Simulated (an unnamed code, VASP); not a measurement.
# Two plane-wave programs on CdI2

File POSCAR:

```
CdI2
1.0
    4.2483568959      0.0000000000      0.0000000000
   -2.1241784480      3.6791849962      0.0000000000
    0.0000000000      0.0000000000      6.8844151795
Cd I
1 2
Direct
    0.0000000000      0.0000000000      0.0000000000
    0.3333333333      0.6666666667      0.2495592321
    0.6666666667      0.3333333333      0.7504407679
```

File INCAR.step1:

```
SYSTEM = CdI2
PREC = Accurate ; ENCUT = 400
EDIFF = 1E-5 ; ISMEAR = 0
SIGMA = 0.01 ; LREAL = .False.
LASPH = .True. ; NELM = 120
ALGO = Normal ; ISIF = 2
LWAVE = .True. ; NBANDS = 20
GGA = PE ; GGA_COMPAT = .False.
KPAR = 4
```

File INCAR.step2:

```
SYSTEM = CdI2
PREC = Accurate ; ENCUT = 400
EDIFF = 1E-6 ; ISMEAR = 0
SIGMA = 0.01 ; LREAL = .False.
LASPH = .True. ; NELM = 120
ALGO = Normal ; ISIF = 2
LWAVE = .False. ; LCHARG = .True.
GGA = PE ; LHFCALC = .True.
AEXX = 0.25 ; PRECFOCK = Normal
LVHAR = .True. ; NBANDS = 20
ISTART = 1 ; GGA_COMPAT = .False.
KPAR = 4
```

Contents of KPOINTS:

```
Automatic mesh
0
Gamma
  6 6 4
  0 0 0
```

Input for the unnamed code:

```yaml
crystal:
  lattice:
    - [4.2483568959, 0.0, 0.0]
    - [-2.124178448, 3.6791849962, 0.0]
    - [0.0, 0.0, 6.8844151795]
  atoms:
    - { symbol: Cd, position: [0.0, 0.0, 0.0] }
    - { symbol: I, position: [0.3333333333, 0.6666666667, 0.2495592321] }
    - { symbol: I, position: [0.6666666667, 0.3333333333, 0.7504407679] }
kpoints:
  mp_grid: { grid: [6, 6, 4] }
  band_path:
    path:
      - [0.0, 0.0, 0.0]
      - [0.5, 0.0, 0.0]
      - [0.3333333333, 0.3333333333, 0.0]
      - [0.0, 0.0, 0.5]
      - [0.5, 0.0, 0.5]
      - [0.3333333333, 0.3333333333, 0.5]
      - [-0.125, 0.125, 0.203125]
      - [0.0, 0.455729, 0.359375]
    npoints: 1
hamiltonian:
  xc: pbe0
scf:
  occupations: { method: fixed }
  n_extra_bands: 4
output:
  forces: true
  stress: true
  eigenvalues: true
```

Alike in both runs: task single point; functional PBE0; k mesh 6 × 6 × 4; no spin polarisation.

|  | VASP | unnamed code |
| --- | --- | --- |
| version | VASP 6.6.1 | unnamed code |
| potentials or method | VASP PAW PBE potentials, release 64 (Cd, I) | plane waves, PAW |
| plane-wave cutoff (eV) | 400 | 420 |
| occupations | gaussian, width 0.01 eV | fixed |
| valence electrons in the cell | 26 | 54 |

The unnamed code gave:

| Quantity | Value |
| --- | --- |
| gap on the k mesh at the Fermi level (eV) | 4.03 |
| pressure (GPa) | 0.7 |
| rms of the force components (eV/Å) | 0.039 |

Question: Which values does VASP return?

Answer: gap on the k mesh at the Fermi level (eV): 4.03; pressure (GPa): 0.5; rms of the force components (eV/Å): 0.032.

Atom by atom the forces differ by 0.007 eV/Å (rms over components). VASP's potentials hold 26 valence electrons a cell and the unnamed code's 54, so a difference there can come from the potentials and not from the codes. The unnamed code's warnings: stress exchange threshold loose, stress scf threshold loose.

Neither program's run includes spin-orbit coupling.

Cost of the runs:

|  | unnamed code | VASP |
| --- | --- | --- |
| wall time | 6.2 min | not given |
| run on | 2 threads | 4 cores (one MPI rank each) |
| processor | Arm Neoverse N1 | Intel Xeon Platinum 8488C (Sapphire Rapids) |
| launch command | `dft run input.yaml --threads 2 --pin off --max-ram 2211MiB --backend cpu --events-out ev --progress --plain --runs-dir out` | `mpirun -np 4 vasp_std > vasp.out` |

Each time is that of a single run on a shared host, so it is rough. A time includes anything else that the run computed. The unnamed code was a development build. These times show the scale of the cost.
